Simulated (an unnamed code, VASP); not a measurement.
# Mn2F in VASP and in the unnamed code

File INCAR:

```
ALGO = Normal
EDIFF = 1E-6
EDIFFG = -0.04
ENCUT = 600
GGA = PE
IBRION = 2
ISIF = 3
ISMEAR = 0
ISPIN = 2
LASPH = True
LCHARG = False
LMAXMIX = 4
LORBIT = 11
LREAL = False
LWAVE = False
MAGMOM = -4 -4 0
NELM = 150
NSW = 90
PREC = Accurate
SIGMA = 0.1
```

KPOINTS

```
k-points
0
Gamma
  6 6 4
```

The input POSCAR:

```
Mn2F
1.0
    2.5713489100      0.0000000000      0.0000000000
    0.0000000000      2.5713489100      0.0000000000
    0.0000000000      0.0000000000      5.3053382600
Mn F
2 1
Direct
    0.5000000000      0.5000000000      0.2949999900
    0.5000000000      0.5000000000      0.7050000100
    0.0000000000      0.0000000000      0.0000000000
```

Input for the unnamed code:

```yaml
crystal:
  lattice:
    - [2.57134891, 0.0, 0.0]
    - [0.0, 2.57134891, 0.0]
    - [0.0, 0.0, 5.30533826]
  atoms:
    - { symbol: Mn, position: [0.5, 0.5, 0.29499999], spin: -4.0 }
    - { symbol: Mn, position: [0.5, 0.5, 0.70500001], spin: -4.0 }
    - { symbol: F, position: [0.0, 0.0, 0.0] }
basis:
  ecutwfc: 420
kpoints:
  mp_grid: { grid: [6, 6, 4] }
hamiltonian:
  xc: pbe
scf:
  occupations: { method: gaussian, width: 0.1 }
  lower_state_search: "off"
output:
  forces: true
  stress: true
  eigenvalues: true
  populations: true
magnetization:
  spin_polarized: true
relax:
  adjacent_minimum: "off"
  f_tol: 0.04
  max_steps: 70
  cell: { stress_tol: 0.4 }
```

Change from the starting cell: species swapped into the Ga2Cu type (P4/mmm, No. 123).

Alike in both runs: task relaxation of cell and atoms; functional PBE; k mesh 6 × 6 × 4; occupations gaussian, width 0.1 eV; collinear spin.

```csv
,VASP,unnamed code
version,VASP 6.6.1,unnamed code
potentials or method,"VASP PAW PBE potentials, release 64 (Mn_pv, F), cutoff 600 eV","scalar-relativistic, plane waves, PAW"
valence electrons in the cell,33,37
```

|  | VASP | unnamed code | unnamed code less VASP |
| --- | --- | --- | --- |
| gap on the k mesh at the Fermi level, each at its own relaxed structure (eV) | none | none | - |
| net moment per atom (μB) | 2.76 | 1.38 | -1.373 |
| size of the moment on the site where the two differ most (μB) | 3.88 | 1.86 | -2.028 |
| relaxed volume (Å³/atom) | 14.48 | 11.61 | -2.864 |
| relaxed length of the cell vector where the two differ most in proportion (Å) | 2.698 | 2.465 | -0.2326 |

The net moments are unlike, so the other rows may belong to different states. Site moments also hang on the region over which each program counts them. A gap of «none» marks a metal or a gap that the smearing closes. VASP's potentials hold 33 valence electrons a cell and the unnamed code's 37, so a difference there can come from the potentials and not from the codes.

The k mesh is coarse, so the values compare programs but aren't converged. Noted on VASP's run: the volume moved by over 15 %.

Run times:

|  | VASP | unnamed code |
| --- | --- | --- |
| wall time | not given | 31 s |
| run on | 1 core | 1 thread |
| processor | Intel Xeon Platinum 8259CL (Skylake/Cascade Lake) | Arm Neoverse V1 |
| launch command | `mpirun -np 1 vasp_std > vasp.out` | `dft run input.yaml --threads 1 --pin off --max-ram 2048MiB --backend cpu --events-out ev --progress --plain --runs-dir out` |

Each time is that of a single run on a host shared with other jobs, which can slow it. The unnamed code's time covers its whole relaxation, of 7 steps. The unnamed code was a development build.
